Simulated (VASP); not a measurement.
# Pb2O (Pn-3m) in VASP: relaxation of the atoms with r2SCAN

Aim: the relaxation of the atoms of Pb2O with r2SCAN.

All numbers are computed with VASP 6.6.1; they aren't measurements. Logs are shortened: lines on timing, memory, paths and dates and some standing lists are left out, and cuts for length are marked.

### 1 The cell of the first run

Symmetry: Pn-3m, No. 224, cubic system. Conventional cell: a = 5.519 Å, b = 5.519 Å, c = 5.519 Å, α = 90.00°, β = 90.00°, γ = 90.00°. Within 3.2 Å of Pb (site symmetry -3m) lie 2 O at 2.39 Å. Within 3.2 Å of O (site symmetry -43m) lie 4 Pb at 2.39 Å.

### 2 Relaxation of the atoms, r2SCAN

File POSCAR:

```
Pb2O
1.0
    5.5188172500      0.0000000000      0.0000000000
    0.0000000000      5.5188172500      0.0000000000
    0.0000000000      0.0000000000      5.5188172500
Pb O
4 2
Direct
    0.2500000000      0.2500000000      0.2500000000
    0.7500000000      0.7500000000      0.2500000000
    0.2500000000      0.7500000000      0.7500000000
    0.7500000000      0.2500000000      0.7500000000
    0.0000000000      0.0000000000      0.0000000000
    0.5000000000      0.5000000000      0.5000000000
```

File INCAR.step1:

```
  PREC = Accurate
  ENCUT = 580
  ISMEAR = -1
  SIGMA = 0.1
  LREAL = False
  LASPH = True
  NELM = 120
  GGA = PE
  ALGO = Normal
  EDIFF = 1E-5
  LWAVE = True
  LCHARG = False
  GGA_COMPAT = False
  IBRION = 2
  EDIFFG = -0.01
  NELMIN = 4
  NSW = 100
  KPAR = 4
```

File INCAR.step2:

```
  PREC = Accurate
  ENCUT = 580
  EDIFF = 1E-7
  ISMEAR = -1
  SIGMA = 0.1
  LREAL = False
  LASPH = True
  NELM = 120
  ALGO = Normal
  ISIF = 2
  LWAVE = False
  LCHARG = False
  METAGGA = R2SCAN
  LMIXTAU = True
  IBRION = 2
  NSW = 50
  EDIFFG = -0.01
  ISTART = 1
  GGA_COMPAT = False
  NELMIN = 4
  KPAR = 4
```

File KPOINTS:

```
Automatic mesh
0
Gamma
  6 6 6
```

Potentials or basis: VASP PAW PBE potentials, release 64 (Pb_d, O).

Run with:

```bash
cat potpaw_PBE.64/Pb_d/POTCAR potpaw_PBE.64/O/POTCAR > POTCAR
cp INCAR.step1 INCAR
mpirun -np 4 vasp_std > vasp.out
cp INCAR.step2 INCAR
mpirun -np 4 vasp_std > vasp.out
```

OUTCAR:

```text
PREC = Accurate
   ENCUT = 580
   EDIFF = 1E-7
   ISMEAR = -1
   LREAL = False
   LASPH = True
   NELM = 120
   ISIF = 2
   METAGGA = R2SCAN
   IBRION = 2
   NSW = 50
   EDIFFG = -0.01
   ISTART = 1
   NELMIN = 4

 ion  position               nearest neighbor table
   1  0.250  0.250  0.250-   5 2.39   6 2.39   4 3.90   2 3.90   3 3.90   3 3.90   4 3.90   2 3.90
                             3 3.90   3 3.90   2 3.90   4 3.90   4 3.90   2 3.90
   2  0.750  0.750  0.250-   5 2.39   6 2.39   4 3.90   1 3.90   3 3.90   3 3.90   4 3.90   1 3.90
                             4 3.90   4 3.90   1 3.90   3 3.90   3 3.90   1 3.90
   3  0.250  0.750  0.750-   5 2.39   6 2.39   4 3.90   1 3.90   2 3.90   1 3.90   2 3.90   1 3.90
                             4 3.90   1 3.90   2 3.90   4 3.90   2 3.90   4 3.90
   4  0.750  0.250  0.750-   5 2.39   6 2.39   3 3.90   1 3.90   2 3.90   1 3.90   2 3.90   2 3.90
                             3 3.90   2 3.90   1 3.90   3 3.90   1 3.90   3 3.90
   5  0.000  0.000  0.000-   1 2.39   2 2.39   3 2.39   4 2.39
   6  0.500  0.500  0.500-   1 2.39   2 2.39   3 2.39   4 2.39

  LATTYP: Found a simple cubic cell.
 ALAT       =     5.5188172500

  Lattice vectors:

 A1 = (   5.5188172500,   0.0000000000,   0.0000000000)
 A2 = (   0.0000000000,   5.5188172500,   0.0000000000)
 A3 = (   0.0000000000,   0.0000000000,   5.5188172500)

Analysis of symmetry for initial positions (statically):
=====================================================================
 Subroutine PRICEL returns:
 Original cell was already a primitive cell.

 Routine SETGRP: Setting up the symmetry group for a
 simple cubic supercell.

 Subroutine GETGRP returns: Found 48 space group operations
 (whereof 24 operations were pure point group operations)
 out of a pool of 48 trial point group operations.

The static configuration has the point symmetry T_d .
 The point group associated with its full space group is O_h .

Analysis of symmetry for dynamics (positions and initial velocities):
=====================================================================
 Subroutine PRICEL returns:
 Original cell was already a primitive cell.

 Routine SETGRP: Setting up the symmetry group for a
 simple cubic supercell.

 Subroutine GETGRP returns: Found 48 space group operations
 (whereof 24 operations were pure point group operations)
 out of a pool of 48 trial point group operations.

The dynamic configuration has the point symmetry T_d .
 The point group associated with its full space group is O_h .

 Subroutine INISYM returns: Found 48 space group operations
 (whereof 24 operations are pure point group operations),
 and found     1 'primitive' translations

----------------------------------------------------------------------------------------

                                     Primitive cell

  volume of cell :     168.0885

  direct lattice vectors                    reciprocal lattice vectors
     5.518817250  0.000000000  0.000000000     0.181198245  0.000000000  0.000000000
     0.000000000  5.518817250  0.000000000     0.000000000  0.181198245  0.000000000
     0.000000000  0.000000000  5.518817250     0.000000000  0.000000000  0.181198245

  length of vectors
     5.518817250  5.518817250  5.518817250     0.181198245  0.181198245  0.181198245

  position of ions in fractional coordinates (direct lattice)
     0.250000000  0.250000000  0.250000000
     0.750000000  0.750000000  0.250000000
     0.250000000  0.750000000  0.750000000
     0.750000000  0.250000000  0.750000000
     0.000000000  0.000000000  0.000000000
     0.500000000  0.500000000  0.500000000

  ion indices of the primitive-cell ions
   primitive index   ion index
                 1           1
                 2           2
                 3           3
                 4           4
                 5           5
                 6           6

----------------------------------------------------------------------------------------

 KPOINTS: Automatic mesh

Automatic generation of k-mesh.
 Grid dimensions read from file:
 generate k-points for:    6    6    6

 Generating k-lattice:

  Cartesian coordinates                     Fractional coordinates (reciprocal lattice)
     0.030199707  0.000000000  0.000000000     0.166666667  0.000000000  0.000000000
     0.000000000  0.030199707  0.000000000     0.000000000  0.166666667  0.000000000
     0.000000000  0.000000000  0.030199707     0.000000000  0.000000000  0.166666667

  Length of vectors
     0.030199707  0.030199707  0.030199707

  Shift w.r.t. Gamma in fractional coordinates (k-lattice)
     0.000000000  0.000000000  0.000000000

 Subroutine IBZKPT returns following result:
 ===========================================

 Found     20 irreducible k-points:

 Following reciprocal coordinates:
            Coordinates               Weight
  0.000000  0.000000  0.000000      1.000000
  0.166667  0.000000  0.000000      6.000000
  0.333333  0.000000  0.000000      6.000000
  0.500000  0.000000  0.000000      3.000000
  0.166667  0.166667  0.000000     12.000000
  0.333333  0.166667  0.000000     24.000000
[... 12 lines left out ...]
  0.500000  0.500000  0.333333      6.000000
  0.500000  0.500000  0.500000      1.000000
   k-points           NKPTS =     20   k-points in BZ     NKDIM =     20   number of bands    NBANDS=     40
   number of dos      NEDOS =    301   number of ions     NIONS =      6
   total plane-waves  NPLWV = 110592
   dimension x,y,z NGX =    48 NGY =   48 NGZ =   48
   dimension x,y,z NGXF=    96 NGYF=   96 NGZF=   96
   ions per type =               4   2
   NGX,Y,Z   is equivalent  to a cutoff of  14.46, 14.46, 14.46 a.u.
   NGXF,Y,Z  is equivalent  to a cutoff of  28.92, 28.92, 28.92 a.u.
 SYSTEM =  unknown system
   PREC   = accura    normal or accurate (medium, high low for compatibility)
   ISTART =      1    job   : 0-new  1-cont  2-samecut
   ICHARG =      0    charge: 1-file 2-atom 10-const
   ISPIN  =      1    spin polarized calculation?
   LNONCOLLINEAR =      F non collinear calculations
   LSORBIT =      F    spin-orbit coupling
   LASPH  =      T    aspherical Exc in radial PAW
   ENCUT  =  580.0 eV  42.63 Ry    6.53 a.u.  10.84 10.84 10.84*2*pi/ulx,y,z
   NELM   =    120;   NELMIN=  4; NELMDL=  0     # of ELM steps
   EDIFF  = 0.1E-06   stopping-criterion for ELM
   LREAL  =      F    real-space projection
   EDIFFG = -.1E-01   stopping-criterion for IOM
   NSW    =     50    number of steps for IOM
   IBRION =      2    ionic relax: 0-MD 1-quasi-New 2-CG
   NFREE  =      1    steps in history (QN), initial steepest desc. (CG)
   ISIF   =      2    stress and relaxation
   ISYM   =      2    0-nonsym 1-usesym 2-fastsym
   POTIM  = 0.5000    time-step for ionic-motion
   TEBEG  =    0.0;   TEEND  =   0.0 temperature during run
   PSTRESS=    0.0 pullay stress
   NELECT =      68.0000    total number of electrons
   NUPDOWN=      -1.0000    fix difference up-down
   EMIN   =  10.00;   EMAX   =-10.00  energy-range for DOS
   EFERMI =   0.00;   METHOD = LEGACY
   ISMEAR =    -1;   SIGMA  =   0.10  broadening in eV -4-tet -1-fermi 0-gaus
   EFERMI_NEDOS =   21; number of points for ismear=-14 and -15
   IALGO  =     38    algorithm
   IMIX   =      4    mixing-type and parameters
     AMIX     =   0.40;   BMIX     =  1.00
     AMIX_MAG =   1.60;   BMIX_MAG =  1.00
  volume/ion in A,a.u.               =      28.01       189.05
  Fermi-wavevector in a.u.,A,eV,Ry     =   1.210780  2.288042 19.945970  1.465987
  Thomas-Fermi vector in A             =   2.346316
   LORBIT       =      0    0 simple, 1 ext, 2 COOP (PROOUT), +10 PAW based schemes
   METAGGA = R2SCAN    functional components
   LHFCALC =     F    Hartree Fock is set to
   AEXX    =    0.0000 exact exchange contribution
   IVDW    =     0    specifies the selected vdW correction
   LEPSILON=     F    determine dielectric tensor
   LRPA    =     F    only Hartree local field effects (RPA)
 conjugate gradient relaxation of ions
 non-spin polarized calculation
  energy-cutoff  :      580.00
  volume of cell :      168.09
 maximum number of plane-waves:      5400
 NGX is ok and might be reduce to    48

 number of electron      68.0000005 magnetization

 Free energy of the ion-electron system (eV)
  ---------------------------------------------------
  ext. energy  EPLUGINS =         0.00000000
  ---------------------------------------------------
  free energy    TOTEN  =      -239.66064622 eV

  energy without entropy =     -239.60261344  energy(sigma->0) =     -239.63162983

 E-fermi :   4.2397     XC(G=0):  -9.7366

 val. band max:        4.1831686054   @ k =   0.5000   0.3333   0.3333
 cond. band min:       4.2988775211   @ k =   0.5000   0.1667   0.1667
 fundamental gap:      0.1157089157
 Fermi energy:         4.2397192005

 k-point     1 :       0.0000    0.0000    0.0000
  band No.  band energies     occupation
      1     -14.9132      2.00000
      2     -13.9552      2.00000
      3     -12.9515      2.00000
      4     -12.9515      2.00000
      5     -12.9066      2.00000
      6     -12.9066      2.00000
[... 32 lines left out ...]
     39       9.5080      0.00000
     40       9.5080      0.00000

 k-point     2 :       0.1667    0.0000    0.0000
  band No.  band energies     occupation
      1     -14.8693      2.00000
      2     -14.0641      2.00000
      3     -12.9464      2.00000
      4     -12.9410      2.00000
      5     -12.9052      2.00000
      6     -12.9003      2.00000
[... 32 lines left out ...]
     39       8.5172      0.00000
     40       9.0841      0.00000

 k-point     3 :       0.3333    0.0000    0.0000
  band No.  band energies     occupation
      1     -14.7414      2.00000
      2     -14.2980      2.00000
      3     -12.9334      2.00000
      4     -12.9122      2.00000
      5     -12.9077      2.00000
      6     -12.8848      2.00000
[... 32 lines left out ...]
     39       7.8106      0.00000
     40       8.7928      0.00000

 k-point     4 :       0.5000    0.0000    0.0000
  band No.  band energies     occupation
      1     -14.5423      2.00000
      2     -14.5423      2.00000
      3     -12.9181      2.00000
      4     -12.9181      2.00000
      5     -12.8738      2.00000
      6     -12.8738      2.00000
[... 32 lines left out ...]
     39       8.5483      0.00000
     40       8.5483      0.00000
[... 600 lines left out ...]
     39       8.0847      0.00000
     40       8.3177      0.00000

 k-point    19 :       0.5000    0.5000    0.3333
  band No.  band energies     occupation
      1     -14.8647      2.00000
      2     -14.0718      2.00000
      3     -12.9071      2.00000
      4     -12.9071      2.00000
      5     -12.9018      2.00000
      6     -12.8876      2.00000
[... 32 lines left out ...]
     39       8.0523      0.00000
     40       8.6059      0.00000

 k-point    20 :       0.5000    0.5000    0.5000
  band No.  band energies     occupation
      1     -14.9079      2.00000
      2     -13.9652      2.00000
      3     -12.9088      2.00000
      4     -12.9088      2.00000
      5     -12.9088      2.00000
      6     -12.8890      2.00000
[... 32 lines left out ...]
     39       8.6255      0.00000
     40       8.7674      0.00000

------------------------ aborting loop because EDIFF is reached ----------------------------------------

  FORCE on cell =-STRESS in cart. coord.  units (eV):
  Direction    XX          YY          ZZ          XY          YZ          ZX
  --------------------------------------------------------------------------------------
  -------------------------------------------------------------------------------------
  Total       -2.8115928     -2.8115928     -2.8115928     -0.0000000     -0.0000000     -0.0000000
  in kB      -26.7993932    -26.7993932    -26.7993932     -0.0000000     -0.0000000     -0.0000000
  external PRESSURE =     -26.7993932 kB  Pullay stress =       0.0000000 kB

 VOLUME and BASIS-vectors are now :
 -----------------------------------------------------------------------------
  energy-cutoff  :      580.00
  volume of cell :      168.09
      direct lattice vectors                 reciprocal lattice vectors
     5.518817250  0.000000000  0.000000000     0.181198245  0.000000000  0.000000000
     0.000000000  5.518817250  0.000000000     0.000000000  0.181198245  0.000000000
     0.000000000  0.000000000  5.518817250     0.000000000  0.000000000  0.181198245

 POSITION                                       TOTAL-FORCE (eV/Angst)
 -----------------------------------------------------------------------------------
      1.37970      1.37970      1.37970         0.000000     -0.000000     -0.000000
      4.13911      4.13911      1.37970        -0.000000      0.000000     -0.000000
      1.37970      4.13911      4.13911        -0.000000     -0.000000      0.000000
      4.13911      1.37970      4.13911         0.000000     -0.000000     -0.000000
      0.00000      0.00000      0.00000        -0.000000      0.000000     -0.000000
      2.75941      2.75941      2.75941        -0.000000     -0.000000      0.000000
 -----------------------------------------------------------------------------------
    total drift:                               -0.000000     -0.000000      0.000000

  FREE ENERGIE OF THE ION-ELECTRON SYSTEM (eV)
  ---------------------------------------------------
  free  energy   TOTEN  =      -239.6606462191 eV

  energy  without entropy=     -239.6026134407  energy(sigma->0) =     -239.63162983

 reached required accuracy - stopping structural energy minimisation
```

It took 2.8 min on 4 MPI ranks of Intel Xeon Platinum 8488C (Sapphire Rapids), shared host; peak memory 0.43 GiB.

Results:

- Free energy: -239.6606 eV
- Pressure after relaxing: -2.7 GPa
- Band gap on the k mesh: zero (bands 34 and 35 overlap by 0.87 eV)

Final structure:
```xyz
6
Lattice="5.5188 0.0000 0.0000 0.0000 5.5188 0.0000 0.0000 0.0000 5.5188" Properties=species:S:1:pos:R:3 pbc="T T T"
Pb    1.3797    1.3797    1.3797
Pb    4.1391    4.1391    1.3797
Pb    1.3797    4.1391    4.1391
Pb    4.1391    1.3797    4.1391
O     0.0000    0.0000    0.0000
O     2.7594    2.7594    2.7594
```

Caveat: the relaxation stopped at its first step, so nothing moved; the PAW data sets were made with another functional, which shifts forces and pressure a little; spin-orbit coupling is left out, which moves the levels of the heavy elements.

The gap in the log of VASP goes by the Fermi energy; the results here count the filled bands.